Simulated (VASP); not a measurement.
Write the native input for VASP 6.6.1 that does the following.

* Task: single point
* Functional: PBE
* Potentials or basis: VASP PAW PBE potentials, release 64 (Al, P)
* Cutoff: 500 eV
* k mesh: 6 × 6 × 6
* Occupations: gaussian, width 0.1 eV
* Spin: no spin polarisation
* Dipole correction: no
* Further INCAR settings: ALGO = Normal; EDIFF = 1e-06; NBANDS = 28

The structure of AlP3 lies in POSCAR:

```
AlP3
1.0
    2.9621778909      1.7102142027      4.6746476345
   -2.9621778909      1.7102142027      4.6746476345
    0.0000000000     -3.4204284054      4.6746476345
Al P
2 6
Direct
    0.3349581002      0.3349581002      0.3349581002
    0.6650418998      0.6650418998      0.6650418998
    0.1236038571      0.4652190300      0.7717859384
    0.7717859384      0.1236038571      0.4652190300
    0.4652190300      0.7717859384      0.1236038571
    0.8763961429      0.5347809700      0.2282140616
    0.2282140616      0.8763961429      0.5347809700
    0.5347809700      0.2282140616      0.8763961429
```

These files were run (other wordings do the same):

INCAR

```
SYSTEM = AlP3
PREC = Accurate ; ENCUT = 500
EDIFF = 1E-6 ; ISMEAR = 0
SIGMA = 0.1 ; LREAL = .FALSE.
LASPH = .TRUE. ; NELM = 120
ALGO = Normal ; ISIF = 2
LWAVE = .FALSE. ; LCHARG = .FALSE.
GGA = PE ; NBANDS = 28
GGA_COMPAT = .FALSE.
```

KPOINTS

```
regular mesh
0
G
  6 6 6
  0 0 0
```

Potentials or basis: VASP PAW PBE potentials, release 64 (Al, P).

Command:

```bash
$ cat potpaw_PBE.64/Al/POTCAR potpaw_PBE.64/P/POTCAR > POTCAR
$ mpirun -np 1 vasp_std > vasp.out
```

Results of the run:

```
Pressure               : 0.0 GPa
Largest force          : 0.027 eV/Å
Band gap on the k mesh : zero (bands 18 and 19 overlap by 1.41 eV)
```

Wall time 4.1 min on 1 thread of Intel Xeon 8481C, with other jobs on the host, peak memory 0.31 GiB.
